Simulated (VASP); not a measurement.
# CoSi2 (Fm-3m) in VASP: further runs

The runs below take CoSi2 through single point, with PBE.

Program: VASP 6.6.1. These are calculated values, not measurements. Logs are shortened: lines on timing, memory, paths and dates and some standing lists are left out, and cuts for length are marked.

## Step 1: The cell of the first run

Symmetry: Fm-3m, No. 225, cubic system. Conventional cell: a = 5.356 Å, b = 5.356 Å, c = 5.356 Å, α = 90.00°, β = 90.00°, γ = 90.00°. Within 3.1 Å of Co (site symmetry m-3m) lie 8 Si at 2.32 Å. Si (site symmetry -43m) has 4 Co at 2.32 Å and 6 Si at 2.68 Å within 3.1 Å.

## Step 2: Single point, PBE, collinear spin, ferromagnetic start

INCAR reads:

```
ALGO = Normal
EDIFF = 1E-6
ENCUT = 600
GGA = PE
GGA_COMPAT = False
ISIF = 2
ISMEAR = -1
ISPIN = 2
LASPH = True
LCHARG = True
LELF = True
LMAXMIX = 4
LORBIT = 11
LREAL = False
LVHAR = True
LWAVE = False
MAGMOM = 1.8 0 0
NBANDS = 20
NELM = 200
PREC = Accurate
SIGMA = 0.1
```

KPOINTS reads:

```
k-points
0
Gamma
  7 7 7
```

POSCAR reads:

```
CoSi2
1.0
    0.0000000000      2.6780000000      2.6780000000
    2.6780000000      0.0000000000      2.6780000000
    2.6780000000      2.6780000000      0.0000000000
Co Si
1 2
Direct
    0.0000000000      0.0000000000      0.0000000000
    0.2500000000      0.2500000000      0.2500000000
    0.7500000000      0.7500000000      0.7500000000
```

Potentials or basis: VASP PAW PBE potentials, release 64 (Co, Si).

On the command line:

```console
cat potpaw_PBE.64/Co/POTCAR potpaw_PBE.64/Si/POTCAR > POTCAR
mpirun -np 1 vasp_std > vasp.out
```

OUTCAR:

```text
EDIFF = 1E-6
   ENCUT = 600
   GGA = PE
   ISIF = 2
   ISMEAR = -1
   ISPIN = 2
   LASPH = True
   LORBIT = 11
   LREAL = False
   NELM = 200
   PREC = Accurate

 ion  position               nearest neighbor table
   1  0.000  0.000  0.000-   3 2.32   2 2.32   3 2.32   2 2.32   3 2.32   3 2.32   2 2.32   2 2.32

   2  0.250  0.250  0.250-   1 2.32   1 2.32   1 2.32   1 2.32   3 2.68   3 2.68   3 2.68   3 2.68
                             3 2.68   3 2.68
   3  0.750  0.750  0.750-   1 2.32   1 2.32   1 2.32   1 2.32   2 2.68   2 2.68   2 2.68   2 2.68
                             2 2.68   2 2.68

  LATTYP: Found a face centered cubic cell.
 ALAT       =     5.3560000000

  Lattice vectors:

 A1 = (   0.0000000000,   2.6780000000,   2.6780000000)
 A2 = (   2.6780000000,   0.0000000000,   2.6780000000)
 A3 = (   2.6780000000,   2.6780000000,   0.0000000000)

Analysis of symmetry for initial positions (statically):
=====================================================================
 Subroutine PRICEL returns:
 Original cell was already a primitive cell.

 Routine SETGRP: Setting up the symmetry group for a
 face centered cubic supercell.

 Subroutine GETGRP returns: Found 48 space group operations
 (whereof 48 operations were pure point group operations)
 out of a pool of 48 trial point group operations.

The static configuration has the point symmetry O_h .

Analysis of symmetry for dynamics (positions and initial velocities):
=====================================================================
 Subroutine PRICEL returns:
 Original cell was already a primitive cell.

 Routine SETGRP: Setting up the symmetry group for a
 face centered cubic supercell.

 Subroutine GETGRP returns: Found 48 space group operations
 (whereof 48 operations were pure point group operations)
 out of a pool of 48 trial point group operations.

The dynamic configuration has the point symmetry O_h .

Analysis of structural, dynamic, and magnetic symmetry:
=====================================================================
 Subroutine PRICEL returns:
 Original cell was already a primitive cell.

 Routine SETGRP: Setting up the symmetry group for a
 face centered cubic supercell.

 Subroutine GETGRP returns: Found 48 space group operations
 (whereof 48 operations were pure point group operations)
 out of a pool of 48 trial point group operations.

The overall configuration has the point symmetry O_h .

 Subroutine INISYM returns: Found 48 space group operations
 (whereof 48 operations are pure point group operations),
 and found     1 'primitive' translations

----------------------------------------------------------------------------------------

                                     Primitive cell

  volume of cell :      38.4115

  direct lattice vectors                    reciprocal lattice vectors
     0.000000000  2.678000000  2.678000000    -0.186706497  0.186706497  0.186706497
     2.678000000  0.000000000  2.678000000     0.186706497 -0.186706497  0.186706497
     2.678000000  2.678000000  0.000000000     0.186706497  0.186706497 -0.186706497

  length of vectors
     3.787263920  3.787263920  3.787263920     0.323385140  0.323385140  0.323385140

  position of ions in fractional coordinates (direct lattice)
     0.000000000  0.000000000  0.000000000
     0.250000000  0.250000000  0.250000000
     0.750000000  0.750000000  0.750000000

  ion indices of the primitive-cell ions
   primitive index   ion index
                 1           1
                 2           2
                 3           3

----------------------------------------------------------------------------------------

 KPOINTS: k-points

Automatic generation of k-mesh.
 Grid dimensions read from file:
 generate k-points for:    7    7    7

 Generating k-lattice:

  Cartesian coordinates                     Fractional coordinates (reciprocal lattice)
    -0.026672357  0.026672357  0.026672357     0.142857143  0.000000000  0.000000000
     0.026672357 -0.026672357  0.026672357     0.000000000  0.142857143  0.000000000
     0.026672357  0.026672357 -0.026672357     0.000000000  0.000000000  0.142857143

  Length of vectors
     0.046197877  0.046197877  0.046197877

  Shift w.r.t. Gamma in fractional coordinates (k-lattice)
     0.000000000  0.000000000  0.000000000

 Subroutine IBZKPT returns following result:
 ===========================================

 Found     20 irreducible k-points:

 Following reciprocal coordinates:
            Coordinates               Weight
  0.000000  0.000000  0.000000      1.000000
  0.142857  0.000000  0.000000      8.000000
  0.285714  0.000000  0.000000      8.000000
  0.428571  0.000000  0.000000      8.000000
  0.142857  0.142857  0.000000      6.000000
  0.285714  0.142857  0.000000     24.000000
[... 12 lines left out ...]
 -0.428571  0.428571  0.142857     24.000000
 -0.285714  0.428571  0.142857     24.000000
   k-points           NKPTS =     20   k-points in BZ     NKDIM =     20   number of bands    NBANDS=     20
   number of dos      NEDOS =    301   number of ions     NIONS =      3
   total plane-waves  NPLWV =  27000
   dimension x,y,z NGX =    30 NGY =   30 NGZ =   30
   dimension x,y,z NGXF=    60 NGYF=   60 NGZF=   60
   ions per type =               1   2
   NGX,Y,Z   is equivalent  to a cutoff of  13.17, 13.17, 13.17 a.u.
   NGXF,Y,Z  is equivalent  to a cutoff of  26.34, 26.34, 26.34 a.u.
 SYSTEM =  unknown system
   PREC   = accura    normal or accurate (medium, high low for compatibility)
   ISTART =      0    job   : 0-new  1-cont  2-samecut
   ICHARG =      2    charge: 1-file 2-atom 10-const
   ISPIN  =      2    spin polarized calculation?
   LNONCOLLINEAR =      F non collinear calculations
   LSORBIT =      F    spin-orbit coupling
   LASPH  =      T    aspherical Exc in radial PAW
   ENCUT  =  600.0 eV  44.10 Ry    6.64 a.u.   7.56  7.56  7.56*2*pi/ulx,y,z
   NELM   =    200;   NELMIN=  2; NELMDL= -5     # of ELM steps
   EDIFF  = 0.1E-05   stopping-criterion for ELM
   LREAL  =      F    real-space projection
   EDIFFG = 0.1E-04   stopping-criterion for IOM
   NSW    =      0    number of steps for IOM
   IBRION =     -1    ionic relax: 0-MD 1-quasi-New 2-CG
   NFREE  =      0    steps in history (QN), initial steepest desc. (CG)
   ISIF   =      2    stress and relaxation
   ISYM   =      2    0-nonsym 1-usesym 2-fastsym
   POTIM  = 0.5000    time-step for ionic-motion
   TEBEG  =    0.0;   TEEND  =   0.0 temperature during run
   PSTRESS=    0.0 pullay stress
   NELECT =      17.0000    total number of electrons
   NUPDOWN=      -1.0000    fix difference up-down
   EMIN   =  10.00;   EMAX   =-10.00  energy-range for DOS
   EFERMI =   0.00;   METHOD = LEGACY
   ISMEAR =    -1;   SIGMA  =   0.10  broadening in eV -4-tet -1-fermi 0-gaus
   EFERMI_NEDOS =   21; number of points for ismear=-14 and -15
   IALGO  =     38    algorithm
   IMIX   =      4    mixing-type and parameters
     AMIX     =   0.40;   BMIX     =  1.00
     AMIX_MAG =   1.60;   BMIX_MAG =  1.00
  volume/ion in A,a.u.               =      12.80        86.40
  Fermi-wavevector in a.u.,A,eV,Ry     =   1.247586  2.357596 21.177078  1.556471
  Thomas-Fermi vector in A             =   2.381712
   LORBIT       =     11    0 simple, 1 ext, 2 COOP (PROOUT), +10 PAW based schemes
   GGA     = PE    functional components
   LHFCALC =     F    Hartree Fock is set to
   AEXX    =    0.0000 exact exchange contribution
   IVDW    =     0    specifies the selected vdW correction
   LEPSILON=     F    determine dielectric tensor
   LRPA    =     F    only Hartree local field effects (RPA)
 spin polarized calculation
  energy-cutoff  :      600.00
  volume of cell :       38.41
 maximum number of plane-waves:      1307
 NGX is ok and might be reduce to    30

 number of electron      17.0000005 magnetization      -0.0008813

 number of electron      17.0000005 magnetization       0.0001323

 Free energy of the ion-electron system (eV)
  ---------------------------------------------------
  ext. energy  EPLUGINS =         0.00000000
  ---------------------------------------------------
  free energy    TOTEN  =       -19.31926345 eV

  energy without entropy =      -19.28496748  energy(sigma->0) =      -19.30211546

 E-fermi :  10.0889     XC(G=0): -11.7467

 val. band max:        9.9012000609   @ k =  -0.2857   0.2857   0.0000
 cond. band min:      10.1495885185   @ k =  -0.1429   0.1429   0.0000
 fundamental gap:      0.2483884575
 Fermi energy:        10.0889299800

 spin component 1

 k-point     1 :       0.0000    0.0000    0.0000
  band No.  band energies     occupation
      1      -3.0310      1.00000
      2       6.0087      1.00000
      3       6.0087      1.00000
      4       6.0087      1.00000
      5       8.1733      1.00000
      6       8.1733      1.00000
[... 12 lines left out ...]
     19      20.6360      0.00000
     20      25.0409      0.00000

 k-point     2 :       0.1429    0.0000    0.0000
  band No.  band energies     occupation
      1      -2.7220      1.00000
      2       5.2848      1.00000
      3       6.1149      1.00000
      4       6.1149      1.00000
      5       8.0928      1.00000
      6       8.0928      1.00000
[... 12 lines left out ...]
     19      21.9732      0.00000
     20      25.9713      0.00000
[... 372 lines left out ...]
      2       2.9163      1.00000
      3       3.9983      1.00000
      4       5.2531      1.00000
      5       7.0966      1.00000
      6       8.0090      1.00000
[... 12 lines left out ...]
     19      25.1435      0.00000
     20      26.3669      0.00000

 k-point    20 :      -0.2857    0.4286    0.1429
  band No.  band energies     occupation
      1       1.7510      1.00000
      2       1.8185      1.00000
      3       3.8724      1.00000
      4       4.9889      1.00000
      5       7.5204      1.00000
      6       7.7693      1.00000
[... 12 lines left out ...]
     19      24.7320      0.00000
     20      27.7292      0.00000
 Fermi energy:        10.0889299800

 spin component 2

 k-point     1 :       0.0000    0.0000    0.0000
  band No.  band energies     occupation
      1      -3.0311      1.00000
      2       6.0087      1.00000
      3       6.0087      1.00000
      4       6.0087      1.00000
      5       8.1733      1.00000
      6       8.1733      1.00000
[... 12 lines left out ...]
     19      20.6364      0.00000
     20      25.0410      0.00000

 k-point     2 :       0.1429    0.0000    0.0000
  band No.  band energies     occupation
      1      -2.7221      1.00000
      2       5.2848      1.00000
      3       6.1149      1.00000
      4       6.1149      1.00000
      5       8.0929      1.00000
      6       8.0929      1.00000
[... 12 lines left out ...]
     19      21.9735      0.00000
     20      25.9714      0.00000
[... 373 lines left out ...]
      3       3.9984      1.00000
      4       5.2531      1.00000
      5       7.0966      1.00000
      6       8.0090      1.00000
[... 12 lines left out ...]
     19      25.1435      0.00000
     20      26.3670      0.00000

 k-point    20 :      -0.2857    0.4286    0.1429
  band No.  band energies     occupation
      1       1.7510      1.00000
      2       1.8185      1.00000
      3       3.8724      1.00000
      4       4.9889      1.00000
      5       7.5204      1.00000
      6       7.7693      1.00000
[... 12 lines left out ...]
     19      24.7320      0.00000
     20      27.6865      0.00000

------------------------ aborting loop because EDIFF is reached ----------------------------------------

  FORCE on cell =-STRESS in cart. coord.  units (eV):
  Direction    XX          YY          ZZ          XY          YZ          ZX
  --------------------------------------------------------------------------------------
  -------------------------------------------------------------------------------------
  Total        0.0591215      0.0591215      0.0591215     -0.0000000     -0.0000000      0.0000000
  in kB        2.4660073      2.4660073      2.4660073     -0.0000000     -0.0000000      0.0000000
  external PRESSURE =       2.4660073 kB  Pullay stress =       0.0000000 kB

 VOLUME and BASIS-vectors are now :
 -----------------------------------------------------------------------------
  energy-cutoff  :      600.00
  volume of cell :       38.41
      direct lattice vectors                 reciprocal lattice vectors
     0.000000000  2.678000000  2.678000000    -0.186706497  0.186706497  0.186706497
     2.678000000  0.000000000  2.678000000     0.186706497 -0.186706497  0.186706497
     2.678000000  2.678000000  0.000000000     0.186706497  0.186706497 -0.186706497

 POSITION                                       TOTAL-FORCE (eV/Angst)
 -----------------------------------------------------------------------------------
      0.00000      0.00000      0.00000         0.000000      0.000000      0.000000
      1.33900      1.33900      1.33900         0.000000      0.000000     -0.000000
      4.01700      4.01700      4.01700        -0.000000     -0.000000     -0.000000
 -----------------------------------------------------------------------------------
    total drift:                                0.000000     -0.000000     -0.000000

  FREE ENERGIE OF THE ION-ELECTRON SYSTEM (eV)
  ---------------------------------------------------
  free  energy   TOTEN  =       -19.3192634467 eV

  energy  without entropy=      -19.2849674751  energy(sigma->0) =      -19.30211546

 total charge

# of ion       s       p       d       tot
------------------------------------------
    1        0.541   0.721   7.591   8.853
    2        0.716   0.874   0.000   1.590
    3        0.716   0.874   0.000   1.590
--------------------------------------------------
tot          1.974   2.469   7.591  12.034

 magnetization (x)

# of ion       s       p       d       tot
------------------------------------------
    1        0.000   0.000   0.000   0.000
    2        0.000  -0.000   0.000  -0.000
    3        0.000  -0.000   0.000  -0.000
--------------------------------------------------
tot          0.000  -0.000   0.000   0.000
```

It took 55 s on 1 thread of Intel Xeon 8481C, shared host; peak memory 0.2 GiB.

What came out:

```yaml
Free_energy: -19.3193 eV
Pressure: 0.2 GPa
Net_moment: 0.00 μB per cell
Valence_electrons_inside_the_program's_atomic_spheres: Co 8.85; Si 1.59
```

Caveat: the moments typed at the start vanished in this run.

## Step 3: Single point, PBE, collinear spin, ferromagnetic start

INCAR reads:

```
PREC     = Accurate       # precision mode
ENCUT    = 600            # plane-wave cutoff, eV
EDIFF    = 1E-6           # SCF threshold, eV
ISMEAR   = -1             # smearing method
SIGMA    = 0.1            # smearing width, eV
LREAL    = F              # projectors in reciprocal space
LASPH    = T              # aspherical terms in the spheres
NELM     = 200            # most SCF steps
ALGO     = Normal         # electronic algorithm
ISIF     = 2              # what is computed and relaxed
LWAVE    = F              # write WAVECAR
LCHARG   = T              # write CHGCAR
ISPIN    = 2              # spin polarisation
MAGMOM   = 1.8 0 0        # initial moments
LORBIT   = 11             # projections on sites
LMAXMIX  = 4              # l up to which the mixer works
GGA      = PE             # functional
LELF     = T              # ELF
LVHAR    = T            
NBANDS   = 20             # bands
GGA_COMPAT= F
```

KPOINTS reads:

```
Automatic mesh
0
Gamma
  5 5 5
```

POSCAR is that of step 2.

Potentials or basis: VASP PAW PBE potentials, release 64 (Co, Si).

On the command line:

```console
cat potpaw_PBE.64/Co/POTCAR potpaw_PBE.64/Si/POTCAR > POTCAR
mpirun -np 1 vasp_std > vasp.out
```

Run time: 26 s. Hardware: 1 thread of Intel Xeon 8481C, shared host; peak memory 0.19 GiB.

Results (log left out):

```yaml
Free_energy: -19.2948 eV
Pressure: 0.6 GPa
Net_moment: 0.00 μB per cell
Valence_electrons_inside_the_program's_atomic_spheres: Co 8.86; Si 1.59
```

Levels at points of the mesh, in eV from the Fermi level:
Spin up:
```tsv
k point	band 5	band 6	band 7	band 8	band 9	band 10	band 11	band 12
(0.00, 0.00, 0.00)	-1.82	-1.82	0.82	3.49	3.49	3.49	3.52	3.52
```
Spin down:
```csv
k point,band 5,band 6,band 7,band 8,band 9,band 10,band 11,band 12
"(0.00, 0.00, 0.00)",-1.82,-1.82,0.82,3.49,3.49,3.49,3.52,3.52
```

Caveat: the k points lie up to 0.41 Å⁻¹ apart; the moments typed at the start vanished in this run.
